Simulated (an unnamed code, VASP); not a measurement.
**Two plane-wave programs on HgTe**

```
Hg Te
1.0
     2.99252   -3.46693    0.00000
     2.99252    3.46693    0.00000
     0.00000    0.00000    5.79816
Hg Te
2 2
Direct
  0.34305 0.65695 0.75000
  0.65695 0.34305 0.25000
  0.78481 0.21519 0.75000
  0.21519 0.78481 0.25000
```

Alike in both runs: task relaxation of cell and atoms; functional PBEsol; k mesh 4 × 4 × 4; no spin polarisation.

|  | VASP | unnamed code |
| --- | --- | --- |
| version | VASP 6.6.1 | unnamed code |
| potentials or method | VASP PAW PBE potentials, release 64 (Hg, Te), cutoff 600 eV | plane waves, PAW |
| occupations | gaussian, width 0.1 eV | gaussian |
| valence electrons in the cell | 36 | 72 |

The unnamed code gave:

```
relaxed volume (Å³/atom)                                                      : 27.08
relaxed length of the cell vector where the two differ most in proportion (Å) : 5.354
```

**Question.** Which values does VASP return?

**Answer.** Relaxed volume (Å³/atom): 27.81; relaxed length of the cell vector where the two differ most in proportion (Å): 5.599.

VASP's potentials were made for PBE, not for PBEsol. VASP's potentials hold 36 valence electrons a cell and the unnamed code's 72, so a difference there can come from the potentials and not from the codes.

Neither program's run includes spin-orbit coupling.
